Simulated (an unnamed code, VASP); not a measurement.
**Tl2Zn in VASP and in the unnamed code**

```
CELL_PARAMETERS angstrom
-2.74355 2.74355 3.21370
2.74355 -2.74355 3.21370
2.74355 2.74355 -3.21370
ATOMIC_POSITIONS crystal
Zn 0.50000 0.50000 0.00000
Tl 0.50000 0.00000 0.50000
Tl 0.00000 0.50000 0.50000
```

Alike in both runs: functional PBE; k mesh 5 × 5 × 5; occupations gaussian, width 0.2 eV; no spin polarisation.

The unnamed code relaxed the structure, and its values are those at the end. VASP's run is a single point on that final structure, the one shown.

|  | VASP | unnamed code |
| --- | --- | --- |
| version | VASP 6.6.1 | unnamed code |
| potentials or method | VASP PAW PBE potentials, release 64 (Zn, Tl_d) | scalar-relativistic, plane waves, PAW |
| plane-wave cutoff (eV) | 500 | 420 |
| valence electrons in the cell | 38 | 38 |

|  | VASP | unnamed code | unnamed code less VASP |
| --- | --- | --- | --- |
| gap on the k mesh at the Fermi level (eV) | none | none | - |
| pressure (GPa) | 0.2 | 0.2 | +0.04 |

A gap of «none» marks a metal or a gap that the smearing closes.

Spin-orbit coupling is off throughout.

Cost of the runs:

- unnamed code: 5.1 s of wall time on 1 thread of an Intel Xeon 6975P-C (Granite Rapids), started by `dft run input.yaml --threads 1 --pin off --max-ram 2560MiB --backend cpu --events-out ev --progress --plain --runs-dir out`.

Each time is that of a single run on a host shared with other jobs, which can slow it. The unnamed code's time covers its whole relaxation, of 4 steps. The unnamed code was a development build. These times show the scale of the cost.
